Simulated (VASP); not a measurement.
# TiB (F-43m) in VASP: notebook

The runs below take TiB through single point, relaxation of cell and atoms, with LDA.

All numbers are computed with VASP 6.6.1; they aren't measurements. Logs are shortened: lines on timing, memory, paths and dates and some standing lists are left out, and cuts for length are marked.

### Step 1. The cell of the first run

Symmetry: F-43m, No. 216, cubic system. Conventional cell: a = 4.858 Å, b = 4.858 Å, c = 4.858 Å, α = 90.00°, β = 90.00°, γ = 90.00°. Within 2.8 Å of Ti (site symmetry -43m) lie 4 B at 2.10 Å. Within 2.8 Å of B (site symmetry -43m) lie 4 Ti at 2.10 Å.

### Step 2. Single point, LDA

File INCAR:

```
SYSTEM = TiB
  ALGO = Normal
  EDIFF = 1E-6
  ENCUT = 500
  GGA_COMPAT = .False.
  ISIF = 2
  ISMEAR = 0
  LASPH = .True.
  LCHARG = .False.
  LREAL = .False.
  LWAVE = .False.
  NBANDS = 14
  NELM = 120
  PREC = Accurate
  SIGMA = 0.1
```

File KPOINTS:

```
k-points
0
Gamma
  16 16 16
  0 0 0
```

File POSCAR:

```
TiB
1.0
    0.0000000000      2.4288230812      2.4288230812
    2.4288230812      0.0000000000      2.4288230812
    2.4288230812      2.4288230812      0.0000000000
Ti B
1 1
Direct
    0.7500000000      0.7500000000      0.7500000000
    0.0000000000      0.0000000000      0.0000000000
```

Potentials or basis: VASP PAW LDA potentials, release 64 (Ti_sv, B).

Started as:

```bash
cat potpaw_LDA.64/Ti_sv/POTCAR potpaw_LDA.64/B/POTCAR > POTCAR
mpirun -np 1 vasp_std > vasp.out
```

OUTCAR:

```text
SYSTEM = TiB
   EDIFF = 1E-6
   ENCUT = 500
   ISIF = 2
   ISMEAR = 0
   LASPH = .True.
   LREAL = .False.
   NELM = 120
   PREC = Accurate

 ion  position               nearest neighbor table
   1  0.750  0.750  0.750-   2 2.10   2 2.10   2 2.10   2 2.10
   2  0.000  0.000  0.000-   1 2.10   1 2.10   1 2.10   1 2.10

  LATTYP: Found a face centered cubic cell.
 ALAT       =     4.8576461624

  Lattice vectors:

 A1 = (   0.0000000000,   2.4288230812,   2.4288230812)
 A2 = (   2.4288230812,   0.0000000000,   2.4288230812)
 A3 = (   2.4288230812,   2.4288230812,   0.0000000000)

Analysis of symmetry for initial positions (statically):
=====================================================================
 Subroutine PRICEL returns:
 Original cell was already a primitive cell.

 Routine SETGRP: Setting up the symmetry group for a
 face centered cubic supercell.

 Subroutine GETGRP returns: Found 24 space group operations
 (whereof 24 operations were pure point group operations)
 out of a pool of 48 trial point group operations.

The static configuration has the point symmetry T_d .

Analysis of symmetry for dynamics (positions and initial velocities):
=====================================================================
 Subroutine PRICEL returns:
 Original cell was already a primitive cell.

 Routine SETGRP: Setting up the symmetry group for a
 face centered cubic supercell.

 Subroutine GETGRP returns: Found 24 space group operations
 (whereof 24 operations were pure point group operations)
 out of a pool of 48 trial point group operations.

The dynamic configuration has the point symmetry T_d .

 Subroutine INISYM returns: Found 24 space group operations
 (whereof 24 operations are pure point group operations),
 and found     1 'primitive' translations

----------------------------------------------------------------------------------------

                                     Primitive cell

  volume of cell :      28.6561

  direct lattice vectors                    reciprocal lattice vectors
     0.000000000  2.428823081  2.428823081    -0.205861021  0.205861021  0.205861021
     2.428823081  0.000000000  2.428823081     0.205861021 -0.205861021  0.205861021
     2.428823081  2.428823081  0.000000000     0.205861021  0.205861021 -0.205861021

  length of vectors
     3.434874542  3.434874542  3.434874542     0.356561748  0.356561748  0.356561748

  position of ions in fractional coordinates (direct lattice)
     0.750000000  0.750000000  0.750000000
     0.000000000  0.000000000  0.000000000

  ion indices of the primitive-cell ions
   primitive index   ion index
                 1           1
                 2           2

----------------------------------------------------------------------------------------

 KPOINTS: k-points

Automatic generation of k-mesh.
 Grid dimensions read from file:
 generate k-points for:   16   16   16

 Generating k-lattice:

  Cartesian coordinates                     Fractional coordinates (reciprocal lattice)
    -0.012866314  0.012866314  0.012866314     0.062500000  0.000000000  0.000000000
     0.012866314 -0.012866314  0.012866314     0.000000000  0.062500000  0.000000000
     0.012866314  0.012866314 -0.012866314     0.000000000  0.000000000  0.062500000

  Length of vectors
     0.022285109  0.022285109  0.022285109

  Shift w.r.t. Gamma in fractional coordinates (k-lattice)
     0.000000000  0.000000000  0.000000000

 Subroutine IBZKPT returns following result:
 ===========================================

 Found    145 irreducible k-points:

 Following reciprocal coordinates:
            Coordinates               Weight
  0.000000  0.000000  0.000000      1.000000
  0.062500  0.000000  0.000000      8.000000
  0.125000  0.000000  0.000000      8.000000
  0.187500  0.000000  0.000000      8.000000
  0.250000  0.000000  0.000000      8.000000
  0.312500  0.000000  0.000000      8.000000
[... 16 lines left out ...]
 -0.125000  0.062500  0.000000     24.000000
 -0.062500  0.062500  0.000000     12.000000
 [... further k-points ...]
   k-points           NKPTS =    145   k-points in BZ     NKDIM =    145   number of bands    NBANDS=     14
   number of dos      NEDOS =    301   number of ions     NIONS =      2
   total plane-waves  NPLWV =  21952
   dimension x,y,z NGX =    28 NGY =   28 NGZ =   28
   dimension x,y,z NGXF=    56 NGYF=   56 NGZF=   56
   ions per type =               1   1
   NGX,Y,Z   is equivalent  to a cutoff of  13.55, 13.55, 13.55 a.u.
   NGXF,Y,Z  is equivalent  to a cutoff of  27.10, 27.10, 27.10 a.u.
 SYSTEM =  TiB
   PREC   = accura    normal or accurate (medium, high low for compatibility)
   ISTART =      0    job   : 0-new  1-cont  2-samecut
   ICHARG =      2    charge: 1-file 2-atom 10-const
   ISPIN  =      1    spin polarized calculation?
   LNONCOLLINEAR =      F non collinear calculations
   LSORBIT =      F    spin-orbit coupling
   LASPH  =      T    aspherical Exc in radial PAW
   ENCUT  =  500.0 eV  36.75 Ry    6.06 a.u.   6.26  6.26  6.26*2*pi/ulx,y,z
   NELM   =    120;   NELMIN=  2; NELMDL= -5     # of ELM steps
   EDIFF  = 0.1E-05   stopping-criterion for ELM
   LREAL  =      F    real-space projection
   EDIFFG = 0.1E-04   stopping-criterion for IOM
   NSW    =      0    number of steps for IOM
   IBRION =     -1    ionic relax: 0-MD 1-quasi-New 2-CG
   NFREE  =      0    steps in history (QN), initial steepest desc. (CG)
   ISIF   =      2    stress and relaxation
   ISYM   =      2    0-nonsym 1-usesym 2-fastsym
   POTIM  = 0.5000    time-step for ionic-motion
   TEBEG  =    0.0;   TEEND  =   0.0 temperature during run
   PSTRESS=    0.0 pullay stress
   NELECT =      15.0000    total number of electrons
   NUPDOWN=      -1.0000    fix difference up-down
   EMIN   =  10.00;   EMAX   =-10.00  energy-range for DOS
   EFERMI =   0.00;   METHOD = LEGACY
   ISMEAR =     0;   SIGMA  =   0.10  broadening in eV -4-tet -1-fermi 0-gaus
   EFERMI_NEDOS =   21; number of points for ismear=-14 and -15
   IALGO  =     38    algorithm
   IMIX   =      4    mixing-type and parameters
     AMIX     =   0.40;   BMIX     =  1.00
     AMIX_MAG =   1.60;   BMIX_MAG =  1.00
  volume/ion in A,a.u.               =      14.33        96.69
  Fermi-wavevector in a.u.,A,eV,Ry     =   1.319368  2.493245 23.684106  1.740733
  Thomas-Fermi vector in A             =   2.449271
   LORBIT       =      0    0 simple, 1 ext, 2 COOP (PROOUT), +10 PAW based schemes
   GGA     = CA    functional components
   LHFCALC =     F    Hartree Fock is set to
   AEXX    =    0.0000 exact exchange contribution
   IVDW    =     0    specifies the selected vdW correction
   LEPSILON=     F    determine dielectric tensor
   LRPA    =     F    only Hartree local field effects (RPA)
 non-spin polarized calculation
 Gauss-broadening in eV      SIGMA  =   0.10
  energy-cutoff  :      500.00
  volume of cell :       28.66
 maximum number of plane-waves:       748
 NGX is ok and might be reduce to    28

 number of electron      14.9999996 magnetization

 Free energy of the ion-electron system (eV)
  ---------------------------------------------------
  ext. energy  EPLUGINS =         0.00000000
  ---------------------------------------------------
  free energy    TOTEN  =       -14.43488548 eV

  energy without entropy =      -14.42609395  energy(sigma->0) =      -14.43048971

 E-fermi :   4.9320     XC(G=0): -10.9512

 val. band max:        4.9289417639   @ k =   0.4375   0.3125   0.1250
 cond. band min:       4.9399880298   @ k =   0.3750   0.3125   0.0625
 fundamental gap:      0.0110462659
 Fermi energy:         4.9320399294

 k-point     1 :       0.0000    0.0000    0.0000
  band No.  band energies     occupation
      1     -50.3611      2.00000
      2     -26.9586      2.00000
      3     -26.9586      2.00000
      4     -26.9586      2.00000
      5      -2.8406      2.00000
      6       3.8797      2.00000
      7       3.8797      2.00000
      8       3.8797      2.00000
      9       7.1524      0.00000
     10       7.1524      0.00000
     11      13.6034      0.00000
     12      13.8231      0.00000
     13      13.8231      0.00000
     14      13.8231      0.00000

 k-point     2 :       0.0625    0.0000    0.0000
  band No.  band energies     occupation
      1     -50.3604      2.00000
      2     -26.9650      2.00000
      3     -26.9595      2.00000
      4     -26.9595      2.00000
      5      -2.7712      2.00000
      6       3.8275      2.00000
      7       3.9081      2.00000
      8       3.9081      2.00000
      9       7.1317      0.00000
     10       7.1317      0.00000
     11      13.5202      0.00000
     12      13.7769      0.00000
     13      13.7769      0.00000
     14      13.8178      0.00000

 k-point     3 :       0.1250    0.0000    0.0000
  band No.  band energies     occupation
      1     -50.3585      2.00000
      2     -26.9831      2.00000
      3     -26.9623      2.00000
      4     -26.9623      2.00000
      5      -2.5676      2.00000
      6       3.6833      2.00000
      7       3.9861      2.00000
      8       3.9861      2.00000
      9       7.0844      0.00000
     10       7.0844      0.00000
     11      12.9377      0.00000
     12      13.6318      0.00000
     13      13.6318      0.00000
     14      14.1598      0.00000

 k-point     4 :       0.1875    0.0000    0.0000
  band No.  band energies     occupation
      1     -50.3557      2.00000
      2     -27.0102      2.00000
      3     -26.9665      2.00000
      4     -26.9665      2.00000
      5      -2.2434      2.00000
      6       3.4772      2.00000
      7       4.0929      2.00000
      8       4.0929      2.00000
      9       7.0490      0.00000
     10       7.0490      0.00000
     11      12.0615      0.00000
     12      13.3767      0.00000
     13      13.3767      0.00000
     14      14.6854      0.00000

 k-point     5 :       0.2500    0.0000    0.0000
  band No.  band energies     occupation
      1     -50.3524      2.00000
      2     -27.0420      2.00000
      3     -26.9714      2.00000
      4     -26.9714      2.00000
      5      -1.8240      2.00000
      6       3.2446      2.00000
      7       4.1982      2.00000
      8       4.1982      2.00000
      9       7.0716      0.00000
     10       7.0716      0.00000
     11      11.0528      0.00000
[... 276 lines left out ...]
 k-point    22 :      -0.1875    0.0625    0.0000
  band No.  band energies     occupation
      1     -50.3541      2.00000
      2     -27.0219      2.00000
      3     -26.9743      2.00000
      4     -26.9665      2.00000
      5      -2.0563      2.00000
      6       3.3812      2.00000
      7       4.1336      2.00000
      8       4.1565      2.00000
      9       6.8987      0.00000
     10       7.1796      0.00000
     11      11.7098      0.00000
     12      12.8421      0.00000
     13      13.4376      0.00000
     14      14.9626      0.00000

 k-point    23 :      -0.1250    0.0625    0.0000
  band No.  band energies     occupation
      1     -50.3571      2.00000
      2     -26.9939      2.00000
      3     -26.9687      2.00000
      4     -26.9625      2.00000
      5      -2.4131      2.00000
      6       3.5853      2.00000
      7       4.0408      2.00000
      8       4.0421      2.00000
      9       6.9548      0.00000
     10       7.1569      0.00000
     11      12.6623      0.00000
     12      13.1597      0.00000
     13      13.6835      0.00000
     14      14.4258      0.00000

 k-point    24 :      -0.0625    0.0625    0.0000
  band No.  band energies     occupation
      1     -50.3594      2.00000
      2     -26.9739      2.00000
      3     -26.9636      2.00000
      4     -26.9601      2.00000
      5      -2.6571      2.00000
      6       3.7440      2.00000
      7       3.9513      2.00000
      8       3.9574      2.00000
      9       7.0477      0.00000
     10       7.1546      0.00000
     11      13.3426      0.00000
     12      13.4379      0.00000
     13      13.7922      0.00000
     14      14.0143      0.00000

 [... further k-points ...]

------------------------ aborting loop because EDIFF is reached ----------------------------------------

  FORCE on cell =-STRESS in cart. coord.  units (eV):
  Direction    XX          YY          ZZ          XY          YZ          ZX
  --------------------------------------------------------------------------------------
  -------------------------------------------------------------------------------------
  Total        0.0186672      0.0186672      0.0186672      0.0000000      0.0000000      0.0000000
  in kB        1.0436895      1.0436895      1.0436895      0.0000000      0.0000000      0.0000000
  external PRESSURE =       1.0436895 kB  Pullay stress =       0.0000000 kB

 VOLUME and BASIS-vectors are now :
 -----------------------------------------------------------------------------
  energy-cutoff  :      500.00
  volume of cell :       28.66
      direct lattice vectors                 reciprocal lattice vectors
     0.000000000  2.428823081  2.428823081    -0.205861021  0.205861021  0.205861021
     2.428823081  0.000000000  2.428823081     0.205861021 -0.205861021  0.205861021
     2.428823081  2.428823081  0.000000000     0.205861021  0.205861021 -0.205861021

 POSITION                                       TOTAL-FORCE (eV/Angst)
 -----------------------------------------------------------------------------------
      3.64323      3.64323      3.64323        -0.000000     -0.000000     -0.000000
      0.00000      0.00000      0.00000         0.000000      0.000000      0.000000
 -----------------------------------------------------------------------------------
    total drift:                                0.000001      0.000001      0.000001

  FREE ENERGIE OF THE ION-ELECTRON SYSTEM (eV)
  ---------------------------------------------------
  free  energy   TOTEN  =       -14.4348854795 eV

  energy  without entropy=      -14.4260939485  energy(sigma->0) =      -14.43048971
```

Wall time 62 s (1 thread of Intel Xeon 8481C, shared host); peak memory 0.18 GiB.

Results:

```
Free energy            : -14.4349 eV
Pressure               : 0.1 GPa
Band gap on the k mesh : zero (an odd number of electrons rules out a gap without spin polarisation)
```

Caveat: an odd number of electrons without spin polarisation forces a metal; a magnetic or distorted state may lie lower.

### Step 3. Relaxation of cell and atoms, LDA

This run uses another cell than the first one, of 9.27 Å³/atom.

File INCAR:

```
SYSTEM = TiB
ALGO = Normal
EDIFF = 1E-7
EDIFFG = -0.05
ENCUT = 500
GGA_COMPAT = .FALSE.
IBRION = 2
ISIF = 3
ISMEAR = 0
LASPH = .TRUE.
LCHARG = .FALSE.
LREAL = .FALSE.
LWAVE = .FALSE.
NELM = 120
NELMIN = 4
NSW = 100
PREC = Accurate
SIGMA = 0.1
```

File KPOINTS:

```
k-points
0
G
  8 8 8
  0 0 0
```

File POSCAR:

```
TiB
1.0
    0.0000000000      2.1010000000      2.1010000000
    2.1010000000      0.0000000000      2.1010000000
    2.1010000000      2.1010000000      0.0000000000
Ti B
1 1
Direct
    0.7500000000      0.7500000000      0.7500000000
    0.0000000000      0.0000000000      0.0000000000
```

Potentials or basis: VASP PAW LDA potentials, release 64 (Ti_sv, B).

Started as:

```bash
cat potpaw_LDA.64/Ti_sv/POTCAR potpaw_LDA.64/B/POTCAR > POTCAR
mpirun -np 1 vasp_std > vasp.out
```

Run time: 14 s. Hardware: 1 thread of Intel Xeon 8481C, shared host; peak memory 0.13 GiB.

Results (log left out):

```
Free energy                           : -14.4105 eV
Relaxed volume                        : 14.30 Å³/atom
Relaxed cell                          : a = 3.433 Å, b = 3.433 Å, c = 3.433 Å, α = 60.00°, β = 60.00°, γ = 60.00°
Space group after relaxing (to 0.1 Å) : F-43m (No. 216)
Energy gained by relaxing             : 1202.1 meV/atom
Ionic steps                           : 4
Pressure after relaxing               : -0.1 GPa
Band gap on the k mesh                : zero (an odd number of electrons rules out a gap without spin polarisation)
```

The path:
| step | energy change (eV) | largest force (eV/Å) | pressure (GPa) | volume (Å³) |
| --- | --- | --- | --- | --- |
| 1 | 0.0000 | 0.0000 | 105.47 | 18.55 |
| 2 | -1.4045 | 0.0000 | -21.00 | 40.24 |
| 3 | -2.4034 | 0.0000 | -1.04 | 28.84 |
| 4 | -2.4042 | 0.0000 | -0.10 | 28.60 |

Final structure:
```
Ti B
1.0
     0.00000    2.42734    2.42734
     2.42734    0.00000    2.42734
     2.42734    2.42734    0.00000
Ti B
1 1
Direct
  0.75000 0.75000 0.75000
  0.00000 0.00000 0.00000
```

Levels at points of the mesh, in eV from the Fermi level:
```csv
k point,band 6,band 7,band 8,band 9,band 10,band 11
"(0.00, 0.00, 0.00)",-1.02,-1.02,-1.02,2.25,2.25,8.72
"(0.50, 0.00, 0.00)",-2.28,-0.57,-0.57,2.71,2.71,3.51
"(0.50, 0.50, 0.00)",-2.93,0.71,1.01,1.01,3.01,4.03
```

Caveat: the volume moved by over 15 % at a fixed basis, so the end points are rough; an odd number of electrons without spin polarisation forces a metal; a magnetic or distorted state may lie lower.

The gap in the log of VASP goes by the Fermi energy; the results here count the filled bands.